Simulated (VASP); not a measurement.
# CaI (P1) in VASP: notebook

CaI is run at these levels: PBE; tasks: single point.

Program: VASP 6.6.1. These are calculated values, not measurements. Logs are shortened: lines on timing, memory, paths and dates and some standing lists are left out, and cuts for length are marked.

### 1 The cell of the first run

The typed cell holds 2 atoms: a = 4.109 Å, b = 4.128 Å, c = 4.578 Å, α = 88.19°, β = 92.15°, γ = 118.96°.

### 2 Single point, PBE

File INCAR:

```
PREC = Accurate ; ENCUT = 500
EDIFF = 1E-6 ; ISMEAR = 1
SIGMA = 0.1 ; LREAL = F
LASPH = T ; NELM = 120
ALGO = Normal ; ISIF = 2
LWAVE = F ; LCHARG = T
GGA = PE ; LELF = T
LVHAR = T ; NBANDS = 16
GGA_COMPAT = F
```

File KPOINTS:

```
regular mesh
0
Gamma
  6 6 4
```

File POSCAR:

```
CaI
1.0
    4.1078036066      0.0320933112     -0.0775187690
   -2.0261056302      3.5962538546      0.0657091516
   -0.0855420968      0.0343370384      4.5773836413
Ca I
1 1
Direct
    0.9945300000      0.9648400000      0.5352200000
    0.6675400000      0.3620100000      0.0058100000
```

Potentials or basis: VASP PAW PBE potentials, release 64 (Ca_sv, I).

Command:

```bash
cat potpaw_PBE.64/Ca_sv/POTCAR potpaw_PBE.64/I/POTCAR > POTCAR
mpirun -np 1 vasp_std > vasp.out
```

OUTCAR:

```text
PREC = Accurate
   ENCUT = 500
   EDIFF = 1E-6
   ISMEAR = 1
   LREAL = F
   LASPH = T
   NELM = 120
   ISIF = 2
   GGA = PE

 ion  position               nearest neighbor table
   1  0.995  0.965  0.535-   2 3.05   2 3.22   2 3.28
   2  0.668  0.362  0.006-   1 3.05   1 3.22   1 3.28

  LATTYP: Found a triclinic cell.
 ALAT       =     4.1282518702
 B/A-ratio  =     1.7501393286
 C/A-ratio  =     1.5176310402
 COS(alpha) =     0.0007508782
 COS(beta)  =     0.3406295075
 COS(gamma) =     0.8674247387

  Lattice vectors:

 A1 = (   2.0261056302,  -3.5962538546,  -0.0657091516)
 A2 = (  -0.0555923462,  -7.2246010204,  -0.0538995342)
 A3 = (   4.1933457034,  -0.0022437272,  -4.6549024103)

Analysis of symmetry for initial positions (statically):
=====================================================================
 Subroutine PRICEL returns:
 Original cell was already a primitive cell.

 Routine SETGRP: Setting up the symmetry group for a
 triclinic supercell.

 Subroutine GETGRP returns: Found  1 space group operations
 (whereof  1 operations were pure point group operations)
 out of a pool of  2 trial point group operations.

The static configuration has the point symmetry C_1 .

Analysis of symmetry for dynamics (positions and initial velocities):
=====================================================================
 Subroutine PRICEL returns:
 Original cell was already a primitive cell.

 Routine SETGRP: Setting up the symmetry group for a
 triclinic supercell.

 Subroutine GETGRP returns: Found  1 space group operations
 (whereof  1 operations were pure point group operations)
 out of a pool of  2 trial point group operations.

The dynamic configuration has the point symmetry C_1 .

 Subroutine INISYM returns: Found  1 space group operations
 (whereof  1 operations are pure point group operations),
 and found     1 'primitive' translations

----------------------------------------------------------------------------------------

                                     Primitive cell

  volume of cell :      67.8901

  direct lattice vectors                    reciprocal lattice vectors
     4.107803607  0.032093311 -0.077518769     0.242438637  0.136524254  0.003506560
    -2.026105630  3.596253855  0.065709152    -0.002203049  0.276864650 -0.002118058
    -0.085542097  0.034337038  4.577383641     0.004137365 -0.001662380  0.218555201

  length of vectors
     4.108660318  4.128251870  4.578311641     0.278258263  0.276881516  0.218600679

  position of ions in fractional coordinates (direct lattice)
     0.994530000  0.964840000  0.535220000
     0.667540000  0.362010000  0.005810000

  ion indices of the primitive-cell ions
   primitive index   ion index
                 1           1
                 2           2

----------------------------------------------------------------------------------------

 KPOINTS: regular mesh

Automatic generation of k-mesh.
 Grid dimensions read from file:
 generate k-points for:    6    6    4

 Generating k-lattice:

  Cartesian coordinates                     Fractional coordinates (reciprocal lattice)
     0.040406440  0.022754042  0.000584427     0.166666667  0.000000000  0.000000000
    -0.000367175  0.046144108 -0.000353010     0.000000000  0.166666667  0.000000000
     0.001034341 -0.000415595  0.054638800    -0.000000000  0.000000000  0.250000000

  Length of vectors
     0.046376377  0.046146919  0.054650170

  Shift w.r.t. Gamma in fractional coordinates (k-lattice)
     0.000000000  0.000000000  0.000000000

 Subroutine IBZKPT returns following result:
 ===========================================

 Found     76 irreducible k-points:

 Following reciprocal coordinates:
            Coordinates               Weight
  0.000000  0.000000  0.000000      1.000000
  0.166667  0.000000 -0.000000      2.000000
  0.333333  0.000000  0.000000      2.000000
  0.500000  0.000000  0.000000      1.000000
  0.000000  0.166667 -0.000000      2.000000
  0.166667  0.166667  0.000000      2.000000
[... 16 lines left out ...]
  0.333333  0.000000  0.250000      2.000000
  0.500000 -0.000000  0.250000      2.000000
 [... further k-points ...]
   k-points           NKPTS =     76   k-points in BZ     NKDIM =     76   number of bands    NBANDS=     16
   number of dos      NEDOS =    301   number of ions     NIONS =      2
   total plane-waves  NPLWV =  32400
   dimension x,y,z NGX =    30 NGY =   30 NGZ =   36
   dimension x,y,z NGXF=    60 NGYF=   60 NGZF=   72
   ions per type =               1   1
   NGX,Y,Z   is equivalent  to a cutoff of  12.14, 12.08, 13.07 a.u.
   NGXF,Y,Z  is equivalent  to a cutoff of  24.28, 24.16, 26.14 a.u.
 SYSTEM =  unknown system
   PREC   = accura    normal or accurate (medium, high low for compatibility)
   ISTART =      0    job   : 0-new  1-cont  2-samecut
   ICHARG =      2    charge: 1-file 2-atom 10-const
   ISPIN  =      1    spin polarized calculation?
   LNONCOLLINEAR =      F non collinear calculations
   LSORBIT =      F    spin-orbit coupling
   LASPH  =      T    aspherical Exc in radial PAW
   ENCUT  =  500.0 eV  36.75 Ry    6.06 a.u.   7.49  7.53  8.35*2*pi/ulx,y,z
   NELM   =    120;   NELMIN=  2; NELMDL= -5     # of ELM steps
   EDIFF  = 0.1E-05   stopping-criterion for ELM
   LREAL  =      F    real-space projection
   EDIFFG = 0.1E-04   stopping-criterion for IOM
   NSW    =      0    number of steps for IOM
   IBRION =     -1    ionic relax: 0-MD 1-quasi-New 2-CG
   NFREE  =      0    steps in history (QN), initial steepest desc. (CG)
   ISIF   =      2    stress and relaxation
   ISYM   =      2    0-nonsym 1-usesym 2-fastsym
   POTIM  = 0.5000    time-step for ionic-motion
   TEBEG  =    0.0;   TEEND  =   0.0 temperature during run
   PSTRESS=    0.0 pullay stress
   NELECT =      17.0000    total number of electrons
   NUPDOWN=      -1.0000    fix difference up-down
   EMIN   =  10.00;   EMAX   =-10.00  energy-range for DOS
   EFERMI =   0.00;   METHOD = LEGACY
   ISMEAR =     1;   SIGMA  =   0.10  broadening in eV -4-tet -1-fermi 0-gaus
   EFERMI_NEDOS =   21; number of points for ismear=-14 and -15
   IALGO  =     38    algorithm
   IMIX   =      4    mixing-type and parameters
     AMIX     =   0.40;   BMIX     =  1.00
     AMIX_MAG =   1.60;   BMIX_MAG =  1.00
  volume/ion in A,a.u.               =      33.95       229.07
  Fermi-wavevector in a.u.,A,eV,Ry     =   1.031864  1.949940 14.486707  1.064743
  Thomas-Fermi vector in A             =   2.166033
   LORBIT       =      0    0 simple, 1 ext, 2 COOP (PROOUT), +10 PAW based schemes
   GGA     = PE    functional components
   LHFCALC =     F    Hartree Fock is set to
   AEXX    =    0.0000 exact exchange contribution
   IVDW    =     0    specifies the selected vdW correction
   LEPSILON=     F    determine dielectric tensor
   LRPA    =     F    only Hartree local field effects (RPA)
 non-spin polarized calculation
 Methfessel and Paxton  Order N= 1 SIGMA  =   0.10
  energy-cutoff  :      500.00
  volume of cell :       67.89
 maximum number of plane-waves:      1740
 NGX is ok and might be reduce to    30
   NGX = 15   NGY = 15   NGZ = 17

 number of electron      17.0000000 magnetization

 Free energy of the ion-electron system (eV)
  ---------------------------------------------------
  ext. energy  EPLUGINS =         0.00000000
  ---------------------------------------------------
  free energy    TOTEN  =        -5.30806806 eV

  energy without entropy =       -5.30611112  energy(sigma->0) =       -5.30741575

 E-fermi :   5.7004     XC(G=0):  -8.7013

 val. band max:        5.6856915965   @ k =   0.0000   0.1667   0.2500
 cond. band min:       5.7048099916   @ k =   0.1667   0.1667   0.5000
 fundamental gap:      0.0191183952
 Fermi energy:         5.7004301092

 k-point     1 :       0.0000    0.0000    0.0000
  band No.  band energies     occupation
      1     -36.7640      2.00000
      2     -17.8436      2.00000
      3     -17.7440      2.00000
      4     -17.7274      2.00000
      5      -9.5331      2.00000
      6       0.7789      2.00000
[... 8 lines left out ...]
     15      10.3887      0.00000
     16      10.9095      0.00000

 k-point     2 :       0.1667    0.0000   -0.0000
  band No.  band energies     occupation
      1     -36.7629      2.00000
      2     -17.8406      2.00000
      3     -17.7580      2.00000
      4     -17.7356      2.00000
      5      -9.4184      2.00000
      6       0.8007      2.00000
[... 8 lines left out ...]
     15      10.2631      0.00000
     16      11.2034      0.00000

 k-point     3 :       0.3333    0.0000    0.0000
  band No.  band energies     occupation
      1     -36.7606      2.00000
      2     -17.8347      2.00000
      3     -17.7917      2.00000
      4     -17.7457      2.00000
      5      -9.1710      2.00000
      6      -0.2646      2.00000
[... 8 lines left out ...]
     15      10.2324      0.00000
     16      11.1823      0.00000

 k-point     4 :       0.5000    0.0000    0.0000
  band No.  band energies     occupation
      1     -36.7595      2.00000
      2     -17.8320      2.00000
      3     -17.8088      2.00000
      4     -17.7501      2.00000
      5      -9.0366      2.00000
      6      -0.7834      2.00000
[... 8 lines left out ...]
     15       9.3486      0.00000
     16      11.0748      0.00000

 k-point     5 :       0.0000    0.1667   -0.0000
  band No.  band energies     occupation
      1     -36.7629      2.00000
      2     -17.8404      2.00000
      3     -17.7619      2.00000
      4     -17.7320      2.00000
      5      -9.4165      2.00000
      6       0.7763      2.00000
[... 8 lines left out ...]
     15      10.4389      0.00000
     16      11.4922      0.00000

 k-point     6 :       0.1667    0.1667    0.0000
  band No.  band energies     occupation
      1     -36.7613      2.00000
      2     -17.8358      2.00000
      3     -17.7851      2.00000
      4     -17.7418      2.00000
      5      -9.2342      2.00000
      6       0.1005      2.00000
[... 8 lines left out ...]
     15      10.7858      0.00000
     16      11.1020      0.00000

 k-point     7 :       0.3333    0.1667    0.0000
  band No.  band energies     occupation
      1     -36.7595      2.00000
      2     -17.8316      2.00000
      3     -17.8026      2.00000
      4     -17.7569      2.00000
      5      -9.0371      2.00000
      6      -0.5185      2.00000
[... 8 lines left out ...]
     15      10.2004      0.00000
     16      10.9050      0.00000

 k-point     8 :       0.5000    0.1667    0.0000
  band No.  band energies     occupation
      1     -36.7594      2.00000
      2     -17.8320      2.00000
      3     -17.7982      2.00000
      4     -17.7614      2.00000
      5      -9.0365      2.00000
      6      -0.4997      2.00000
[... 8 lines left out ...]
     15       9.9373      0.00000
     16      10.8377      0.00000

 k-point     9 :      -0.3333    0.1667   -0.0000
  band No.  band energies     occupation
      1     -36.7611      2.00000
      2     -17.8364      2.00000
      3     -17.7724      2.00000
      4     -17.7546      2.00000
      5      -9.2335      2.00000
      6       0.1974      2.00000
[... 8 lines left out ...]
     15      10.0330      0.00000
     16      11.1601      0.00000
[... 172 lines left out ...]
 k-point    19 :       0.3333    0.5000    0.0000
  band No.  band energies     occupation
      1     -36.7593      2.00000
      2     -17.8318      2.00000
      3     -17.7950      2.00000
      4     -17.7659      2.00000
      5      -9.0302      2.00000
      6      -0.4565      2.00000
[... 8 lines left out ...]
     15      10.1387      0.00000
     16      11.0623      0.00000

 k-point    20 :       0.5000    0.5000    0.0000
  band No.  band energies     occupation
      1     -36.7592      2.00000
      2     -17.8321      2.00000
      3     -17.8005      2.00000
      4     -17.7604      2.00000
      5      -9.0281      2.00000
      6      -0.7021      2.00000
[... 8 lines left out ...]
     15       9.4471      0.00000
     16      11.3284      0.00000

 k-point    21 :      -0.0000    0.0000    0.2500
  band No.  band energies     occupation
      1     -36.7636      2.00000
      2     -17.8595      2.00000
      3     -17.7427      2.00000
      4     -17.7268      2.00000
      5      -9.4256      2.00000
      6      -0.2600      2.00000
[... 8 lines left out ...]
     15      10.6601      0.00000
     16      11.3495      0.00000

 k-point    22 :       0.1667   -0.0000    0.2500
  band No.  band energies     occupation
      1     -36.7625      2.00000
      2     -17.8554      2.00000
      3     -17.7562      2.00000
      4     -17.7348      2.00000
      5      -9.3258      2.00000
      6      -0.1343      2.00000
[... 8 lines left out ...]
     15      10.1826      0.00000
     16      11.4469      0.00000

 k-point    23 :       0.3333    0.0000    0.2500
  band No.  band energies     occupation
      1     -36.7603      2.00000
      2     -17.8469      2.00000
      3     -17.7886      2.00000
      4     -17.7446      2.00000
      5      -9.1179      2.00000
      6      -0.1417      2.00000
[... 8 lines left out ...]
     15       9.8696      0.00000
     16      11.0916      0.00000

 k-point    24 :       0.5000   -0.0000    0.2500
  band No.  band energies     occupation
      1     -36.7592      2.00000
      2     -17.8426      2.00000
      3     -17.8049      2.00000
      4     -17.7488      2.00000
      5      -9.0085      2.00000
      6      -0.5998      2.00000
[... 8 lines left out ...]
     15       9.6107      0.00000
     16      10.4287      0.00000

 [... further k-points ...]

------------------------ aborting loop because EDIFF is reached ----------------------------------------

  FORCE on cell =-STRESS in cart. coord.  units (eV):
  Direction    XX          YY          ZZ          XY          YZ          ZX
  --------------------------------------------------------------------------------------
  -------------------------------------------------------------------------------------
  Total        0.0344673      0.3959007      0.2474757      0.0518744     -0.4099324      0.2477266
  in kB        0.8134140      9.3430909      5.8403221      1.2242149     -9.6742335      5.8462450
  external PRESSURE =       5.3322757 kB  Pullay stress =       0.0000000 kB

 VOLUME and BASIS-vectors are now :
 -----------------------------------------------------------------------------
  energy-cutoff  :      500.00
  volume of cell :       67.89
      direct lattice vectors                 reciprocal lattice vectors
     4.107803607  0.032093311 -0.077518769     0.242438637  0.136524254  0.003506560
    -2.026105630  3.596253855  0.065709152    -0.002203049  0.276864650 -0.002118058
    -0.085542097  0.034337038  4.577383641     0.004137365 -0.001662380  0.218555201

 POSITION                                       TOTAL-FORCE (eV/Angst)
 -----------------------------------------------------------------------------------
      2.08468      3.52011      2.43621        -0.103811      0.399093     -0.366577
      2.00816      1.32350     -0.00136         0.103811     -0.399093      0.366577
 -----------------------------------------------------------------------------------
    total drift:                               -0.000436      0.000230     -0.000314

  FREE ENERGIE OF THE ION-ELECTRON SYSTEM (eV)
  ---------------------------------------------------
  free  energy   TOTEN  =        -5.3080680603 eV

  energy  without entropy=       -5.3061111187  energy(sigma->0) =       -5.30741575
```

It took 92 s on 1 thread of Intel Xeon 8481C, shared host; peak memory 0.22 GiB.

What came out:

```yaml
Free_energy: -5.3081 eV
Pressure: 0.5 GPa
Largest_force: 0.552 eV/Å
Band_gap_on_the_k_mesh: zero (an odd number of electrons rules out a gap without spin polarisation)
```

Forces in eV/Å, atoms in the order of the input:
```
Ca  -0.104  0.399 -0.367
I    0.104 -0.399  0.367
```

Caveat: spin-orbit coupling is left out, which moves the levels of the heavy elements; an odd number of electrons without spin polarisation forces a metal; a magnetic or distorted state may lie lower.

(Part 1 of 2 ends here.)
